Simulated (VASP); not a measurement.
Write the native input for VASP 6.6.1 that does the following.

- Task: single point
- Functional: PBE
- Potentials or basis: VASP PAW PBE potentials, release 64 (Al, In_d, N)
- Cutoff: 520 eV
- k mesh: 6 × 6 × 6
- Occupations: gaussian, width 0.05 eV
- Spin: no spin polarisation
- Dipole correction: no
- Further INCAR settings: ALGO = Normal; EDIFF = 1e-06; NBANDS = 46

The structure of Al2InN3 lies in POSCAR:

```
Al2InN3
1.0
    4.8500540800     -2.7892950763      0.0000000000
    4.8500540800      2.7892950763      0.0000000000
    0.0000000000      0.0000000000      5.1780602358
Al In N
4 2 6
Direct
    0.0084427086      0.3348641725      0.9917411822
    0.6651358275      0.9915572914      0.9917411822
    0.9915572914      0.6651358275      0.4917411822
    0.3348641725      0.0084427086      0.4917411822
    0.3220722962      0.6779277038      0.9869930315
    0.6779277038      0.3220722962      0.4869930315
    0.0367610679      0.3336262977      0.3556963910
    0.6663737023      0.9632389321      0.3556963910
    0.9632389321      0.6663737023      0.8556963910
    0.3336262977      0.0367610679      0.8556963910
    0.2982358752      0.7017641248      0.4061317922
    0.7017641248      0.2982358752      0.9061317922
```

One way to write it, as run:

INCAR

```
SYSTEM = Al2InN3
PREC = Accurate ; ENCUT = 520
EDIFF = 1E-6 ; ISMEAR = 0
SIGMA = 0.05 ; LREAL = .False.
LASPH = .True. ; NELM = 80
ALGO = Normal ; ISIF = 2
LWAVE = .False. ; LCHARG = .False.
GGA = PE ; NBANDS = 46
```

KPOINTS

```
Automatic mesh
0
Gamma
  6 6 6
  0 0 0
```

Potentials or basis: VASP PAW PBE potentials, release 64 (Al, In_d, N).

Launch:

```console
$ cat potpaw_PBE.64/Al/POTCAR potpaw_PBE.64/In_d/POTCAR potpaw_PBE.64/N/POTCAR > POTCAR
$ mpirun -np 1 vasp_std > vasp.out
```

It gave:

```
Pressure               : 7.5 GPa
Largest force          : 0.059 eV/Å
Band gap on the k mesh : 2.39 eV
```

Caveat: the cell stands under pressure; spin-orbit coupling is left out, which moves the levels of the heavy elements.

Wall time 3.3 min on 1 thread of Intel(R) Xeon(R) 6975P-C (Granite Rapids) (shared host), peak memory 0.41 GiB.
